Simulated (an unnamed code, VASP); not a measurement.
# One calculation of Au, two programs

INCAR

```
PREC = Accurate
ENCUT = 520
EDIFF = 1E-7
ISMEAR = 0
SIGMA = 0.15
LREAL = False
LASPH = True
NELM = 80
ALGO = Fast
ISIF = 2
LWAVE = False
LCHARG = False
GGA = PS
NBANDS = 18
```

KPOINTS

```
Automatic mesh
0
Gamma
  24 24 12
```

POSCAR

```
Au
1.0
    2.9368198740      0.0000000000      0.0000000000
   -1.4684099370      2.5433606173      0.0000000000
    0.0000000000      0.0000000000      4.5510491130
Au
2
Direct
    0.3333333333      0.6666666667      0.7500000000
    0.6666666667      0.3333333333      0.2500000000
```

Input for the unnamed code:

```yaml
crystal:
  lattice:
    - [2.936819874, 0.0, 0.0]
    - [-1.468409937, 2.5433606173, 0.0]
    - [0.0, 0.0, 4.551049113]
  atoms:
    - { symbol: Au, position: [0.3333333333, 0.6666666667, 0.75] }
    - { symbol: Au, position: [0.6666666667, 0.3333333333, 0.25] }
basis:
  ecutwfc: 420
kpoints:
  mp_grid: { grid: [24, 24, 12] }
hamiltonian:
  xc: pbesol
scf:
  occupations: { method: gaussian, width: 0.15 }
output:
  forces: true
  stress: true
  eigenvalues: true
```

Change from the starting cell: strain +0.025 along x and y, -0.050 along z, atoms carried along.

Alike in both runs: task single point; functional PBEsol; k mesh 24 × 24 × 12; occupations gaussian, width 0.15 eV; no spin polarisation.

```csv
,VASP,unnamed code
version,VASP 6.6.1,unnamed code
potentials or method,"VASP PAW PBE potentials, release 64 (Au)","scalar-relativistic, plane waves, PAW"
plane-wave cutoff (eV),520,420
valence electrons in the cell,22,38
```

```csv
,VASP,unnamed code,unnamed code less VASP
gap on the k mesh at the Fermi level (eV),none,none,-
pressure (GPa),0.8,1.1,+0.29
"traceless stress, the component that is largest in VASP (GPa)",4.82,4.85,+0.029
```

VASP's potentials were made for PBE, not for PBEsol. A gap of «none» marks a metal or a gap that the smearing closes. The functional is the same, so the differences come from potentials, cutoffs and numerics. VASP's potentials hold 22 valence electrons a cell and the unnamed code's 38, so a difference there can come from the potentials and not from the codes.

Neither program's run includes spin-orbit coupling.

Cost of the runs:

|  | unnamed code | VASP |
| --- | --- | --- |
| wall time | 3.6 s | not given |
| run on | 2 threads | 1 core |
| processor | Intel Xeon 6975P-C (Granite Rapids) | Intel Xeon 6975P-C (Granite Rapids) |
| launch command | `dft run input.yaml --threads 2 --pin off --max-ram 5120MiB --backend cpu --events-out ev --progress --plain --runs-dir out` | `mpirun -np 1 vasp_std > vasp.out` |

Each run was timed once on a host shared with other jobs, which can slow it. A run may also have computed things that aren't shown. The unnamed code was a development build. These times show the scale of the cost.
